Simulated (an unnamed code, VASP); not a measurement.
Al3BP4 in VASP and in the unnamed code

```
CELL_PARAMETERS angstrom
5.25553 0.00000 0.00000
0.00000 5.25553 0.00000
0.00000 0.00000 5.25553
ATOMIC_POSITIONS crystal
B 0.00000 0.00000 0.00000
P 0.22680 0.22680 0.22680
P 0.77320 0.77320 0.22680
P 0.77320 0.22680 0.77320
P 0.22680 0.77320 0.77320
Al 0.50000 0.50000 0.00000
Al 0.50000 0.00000 0.50000
Al 0.00000 0.50000 0.50000
```

Alike in both runs: task single point; functional HSE06; k mesh 4 × 4 × 4; no spin polarisation.

|  | VASP | unnamed code |
| --- | --- | --- |
| version | VASP 6.6.1 | unnamed code |
| potentials or method | VASP PAW PBE potentials, release 64 (B, P, Al) | plane waves, PAW |
| plane-wave cutoff (eV) | 520 | 420 |
| occupations | gaussian, width 0.01 eV | fixed |
| valence electrons in the cell | 32 | 32 |

```csv
,VASP,unnamed code,unnamed code less VASP
gap on the k mesh at the Fermi level (eV),1.78,1.78,-0.001
pressure (GPa),-0.7,-0.4,+0.29
rms of the force components (eV/Å),0.035,0.037,+0.0020
```

The unnamed code's warnings: stress exchange threshold loose, stress scf threshold loose.

Cost of the runs:

|  | VASP | unnamed code |
| --- | --- | --- |
| wall time | not given | 116 s |
| run on | 4 cores (one MPI rank each) | 4 threads |
| processor | virtual AMD Turin | AMD EPYC 7571 |
| launch command | `mpirun -np 4 vasp_std > vasp.out` | `dft run input.yaml --threads 4 --pin off --max-ram 6451MiB --backend cpu --events-out ev --progress --plain --runs-dir out` |

Each run was timed once on a shared host, so it is rough. A run may also have computed things that aren't shown. The unnamed code was a development build. These times show the scale of the cost.
